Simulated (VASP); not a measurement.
# TaAs (I4_1md) in VASP: single point with LDA

Aim: the single point of TaAs with LDA.

Program: VASP 6.6.1. These are calculated values, not measurements. Logs are shortened: lines on timing, memory, paths and dates and some standing lists are left out, and cuts for length are marked.

## Step 1: The cell of the first run

The structure is tetragonal, space group I4_1md (No. 109). Conventional cell: a = 3.405 Å, b = 3.405 Å, c = 11.509 Å, α = 90.00°, β = 90.00°, γ = 90.00°. Ta (site symmetry 2mm) has 6 As at 2.58 to 2.59 Å and 8 Ta at 3.34 to 3.41 Å within 3.5 Å. Within 3.5 Å of As (site symmetry 2mm) lie 6 Ta at 2.58 to 2.59 Å and 8 As at 3.34 to 3.41 Å.

## Step 2: Single point, LDA

The input, INCAR:

```
PREC = Accurate
ENCUT = 520
EDIFF = 1E-6
ISMEAR = 0
SIGMA = 0.1
LREAL = F
LASPH = T
NELM = 80
ALGO = Normal
ISIF = 2
LWAVE = F
LCHARG = F
GGA = CA
NBANDS = 24
```

The input, KPOINTS:

```
Automatic mesh
0
Gamma
  18 18 18
```

The input, POSCAR:

```
TaAs
1.0
   -1.7026248564      1.7026248564      5.7545627586
    1.7026248564     -1.7026248564      5.7545627586
    1.7026248564      1.7026248564     -5.7545627586
Ta As
2 2
Direct
    0.5003085052      1.0003085052      0.5000000000
    0.7503085052      0.7503085052      0.0000000000
    0.0822909148      0.5822909148      0.5000000000
    0.3322909148      0.3322909148      0.0000000000
```

Potentials or basis: VASP PAW LDA potentials, release 64 (Ta_pv, As).

On the command line:

```sh
> cat potpaw_LDA.64/Ta_pv/POTCAR potpaw_LDA.64/As/POTCAR > POTCAR
> mpirun -np 1 vasp_std > vasp.out
```

OUTCAR:

```text
PREC = Accurate
   ENCUT = 520
   EDIFF = 1E-6
   ISMEAR = 0
   LREAL = F
   LASPH = T
   NELM = 80
   ISIF = 2
   GGA = CA

 ion  position               nearest neighbor table
   1  0.500  0.000  0.500-   4 2.58   4 2.58   3 2.59   3 2.59   3 2.59   3 2.59   2 3.34   2 3.34
                             2 3.34   2 3.34
   2  0.750  0.750  0.000-   3 2.58   3 2.58   4 2.59   4 2.59   4 2.59   4 2.59   1 3.34   1 3.34
                             1 3.34   1 3.34
   3  0.082  0.582  0.500-   2 2.58   2 2.58   1 2.59   1 2.59   1 2.59   1 2.59
   4  0.332  0.332  0.000-   1 2.58   1 2.58   2 2.59   2 2.59   2 2.59   2 2.59

  LATTYP: Found a body centered tetragonal cell.
 ALAT       =     3.4052497128
 C/A-ratio  =     3.3798183651

  Lattice vectors:

 A1 = (  -1.7026248564,   1.7026248564,   5.7545627586)
 A2 = (   1.7026248564,  -1.7026248564,   5.7545627586)
 A3 = (   1.7026248564,   1.7026248564,  -5.7545627586)

Analysis of symmetry for initial positions (statically):
=====================================================================
 Subroutine PRICEL returns:
 Original cell was already a primitive cell.

 Routine SETGRP: Setting up the symmetry group for a
 body centered tetragonal supercell.

 Subroutine GETGRP returns: Found  8 space group operations
 (whereof  4 operations were pure point group operations)
 out of a pool of 16 trial point group operations.

The static configuration has the point symmetry C_2v.
 The point group associated with its full space group is C_4v.

Analysis of symmetry for dynamics (positions and initial velocities):
=====================================================================
 Subroutine PRICEL returns:
 Original cell was already a primitive cell.

 Routine SETGRP: Setting up the symmetry group for a
 body centered tetragonal supercell.

 Subroutine GETGRP returns: Found  8 space group operations
 (whereof  4 operations were pure point group operations)
 out of a pool of 16 trial point group operations.

The dynamic configuration has the point symmetry C_2v.
 The point group associated with its full space group is C_4v.

 Subroutine INISYM returns: Found  8 space group operations
 (whereof  4 operations are pure point group operations),
 and found     1 'primitive' translations

----------------------------------------------------------------------------------------

[... 95 lines left out ...]
   NELM   =     80;   NELMIN=  2; NELMDL= -5     # of ELM steps
   EDIFF  = 0.1E-05   stopping-criterion for ELM
   LREAL  =      F    real-space projection
   EDIFFG = 0.1E-04   stopping-criterion for IOM
   NSW    =      0    number of steps for IOM
   IBRION =     -1    ionic relax: 0-MD 1-quasi-New 2-CG
   NFREE  =      0    steps in history (QN), initial steepest desc. (CG)
   ISIF   =      2    stress and relaxation
   ISYM   =      2    0-nonsym 1-usesym 2-fastsym
   POTIM  = 0.5000    time-step for ionic-motion
   TEBEG  =    0.0;   TEEND  =   0.0 temperature during run
   PSTRESS=    0.0 pullay stress
   NELECT =      32.0000    total number of electrons
   NUPDOWN=      -1.0000    fix difference up-down
   EMIN   =  10.00;   EMAX   =-10.00  energy-range for DOS
   EFERMI =   0.00;   METHOD = LEGACY
   ISMEAR =     0;   SIGMA  =   0.10  broadening in eV -4-tet -1-fermi 0-gaus
   EFERMI_NEDOS =   21; number of points for ismear=-14 and -15
   IALGO  =     38    algorithm
   IMIX   =      4    mixing-type and parameters
     AMIX     =   0.40;   BMIX     =  1.00
     AMIX_MAG =   1.60;   BMIX_MAG =  1.00
  volume/ion in A,a.u.               =      16.68       112.58
  Fermi-wavevector in a.u.,A,eV,Ry     =   1.281410  2.421514 22.340920  1.642011
  Thomas-Fermi vector in A             =   2.413781
   LORBIT       =      0    0 simple, 1 ext, 2 COOP (PROOUT), +10 PAW based schemes
   GGA     = CA    functional components
   LHFCALC =     F    Hartree Fock is set to
   AEXX    =    0.0000 exact exchange contribution
   IVDW    =     0    specifies the selected vdW correction
   LEPSILON=     F    determine dielectric tensor
   LRPA    =     F    only Hartree local field effects (RPA)
 non-spin polarized calculation
 Gauss-broadening in eV      SIGMA  =   0.10
  energy-cutoff  :      520.00
  volume of cell :       66.73
 maximum number of plane-waves:      1820
   NGX = 23   NGY = 23   NGZ = 23

 number of electron      31.9999999 magnetization

 Free energy of the ion-electron system (eV)
  ---------------------------------------------------
  ext. energy  EPLUGINS =         0.00000000
  ---------------------------------------------------
  free energy    TOTEN  =       -38.95532505 eV

  energy without entropy =      -38.95364884  energy(sigma->0) =      -38.95448695

 E-fermi :   7.3412     XC(G=0): -12.2600

 val. band max:        7.3386689413   @ k =  -0.1111   0.4444   0.1111
 cond. band min:       7.3470853947   @ k =  -0.1667  -0.4444   0.1667
 fundamental gap:      0.0084164534
 Fermi energy:         7.3412462794

 k-point     1 :       0.0000    0.0000    0.0000
  band No.  band energies     occupation
      1     -27.3612      2.00000
      2     -27.2946      2.00000
      3     -27.2946      2.00000
      4     -27.1272      2.00000
      5     -27.1272      2.00000
      6     -27.0666      2.00000
[... 637 lines left out ...]
     23      12.2784      0.00000
     24      13.0548      0.00000

 [... further k-points ...]

------------------------ aborting loop because EDIFF is reached ----------------------------------------

  FORCE on cell =-STRESS in cart. coord.  units (eV):
  Direction    XX          YY          ZZ          XY          YZ          ZX
  --------------------------------------------------------------------------------------
  -------------------------------------------------------------------------------------
  Total        0.5110899      0.5110899      0.4253750      0.0000000      0.0000000      0.0000000
  in kB       12.2714993     12.2714993     10.2134455      0.0000000      0.0000000      0.0000000
  external PRESSURE =      11.5854814 kB  Pullay stress =       0.0000000 kB

 VOLUME and BASIS-vectors are now :
 -----------------------------------------------------------------------------
  energy-cutoff  :      520.00
  volume of cell :       66.73
      direct lattice vectors                 reciprocal lattice vectors
    -1.702624856  1.702624856  5.754562759     0.000000000  0.293664220  0.086887574
     1.702624856 -1.702624856  5.754562759     0.293664220  0.000000000  0.086887574
     1.702624856  1.702624856 -5.754562759     0.293664220  0.293664220  0.000000000

 POSITION                                       TOTAL-FORCE (eV/Angst)
 -----------------------------------------------------------------------------------
      0.00000      1.70262      0.00355        -0.000000     -0.000000      0.006520
      0.00000      0.00000      8.63539         0.000000      0.000000      0.006520
      1.70262      0.00000      0.94710         0.000000     -0.000000     -0.006520
      0.00000      0.00000      3.82438        -0.000000      0.000000     -0.006520
 -----------------------------------------------------------------------------------
    total drift:                               -0.000000     -0.000000      0.000220

  FREE ENERGIE OF THE ION-ELECTRON SYSTEM (eV)
  ---------------------------------------------------
  free  energy   TOTEN  =       -38.9553250539 eV

  energy  without entropy=      -38.9536488376  energy(sigma->0) =      -38.95448695
```

OSZICAR:

```text
N       E                     dE             d eps       ncg     rms          rms(c)
DAV:   1     0.239021834906E+03    0.23902E+03   -0.16574E+04 23056   0.130E+03
DAV:   2    -0.306994982142E+02   -0.26972E+03   -0.25801E+03 26872   0.352E+02
DAV:   3    -0.405896316491E+02   -0.98901E+01   -0.96771E+01 30256   0.616E+01
DAV:   4    -0.407154566505E+02   -0.12583E+00   -0.12569E+00 26288   0.709E+00
DAV:   5    -0.407168967623E+02   -0.14401E-02   -0.14397E-02 30224   0.680E-01    0.227E+01
DAV:   6    -0.390935106504E+02    0.16234E+01   -0.37228E+00 27440   0.123E+01    0.974E+00
DAV:   7    -0.389757619288E+02    0.11775E+00   -0.36502E-01 30280   0.381E+00    0.267E+00
DAV:   8    -0.389556787498E+02    0.20083E-01   -0.28025E-02 26216   0.833E-01    0.251E-01
DAV:   9    -0.389553722250E+02    0.30652E-03   -0.21297E-03 29240   0.244E-01    0.121E-01
DAV:  10    -0.389553304193E+02    0.41806E-04   -0.25448E-04 27272   0.126E-01    0.194E-02
DAV:  11    -0.389553258832E+02    0.45360E-05   -0.13113E-05 29312   0.254E-02    0.123E-02
DAV:  12    -0.389553250539E+02    0.82939E-06   -0.35811E-06 24616   0.138E-02
   1 F= -.38955325E+02 E0= -.38954487E+02  d E =-.167622E-02
```

Run time: 17 min. Hardware: 1 thread of AMD EPYC 9R14 (Zen 4), shared host; peak memory 0.76 GiB.

Results:

```
Free energy            : -38.9553 eV
Pressure               : 1.2 GPa
Largest force          : 0.007 eV/Å
Band gap on the k mesh : zero (bands 16 and 17 overlap by 0.06 eV)
```

Forces on the atoms (eV/Å):
```
Ta   0.000  0.000  0.007
Ta   0.000  0.000  0.007
As   0.000  0.000 -0.007
As   0.000  0.000 -0.007
```

Caveat: spin-orbit coupling is left out, which moves the levels of the heavy elements.
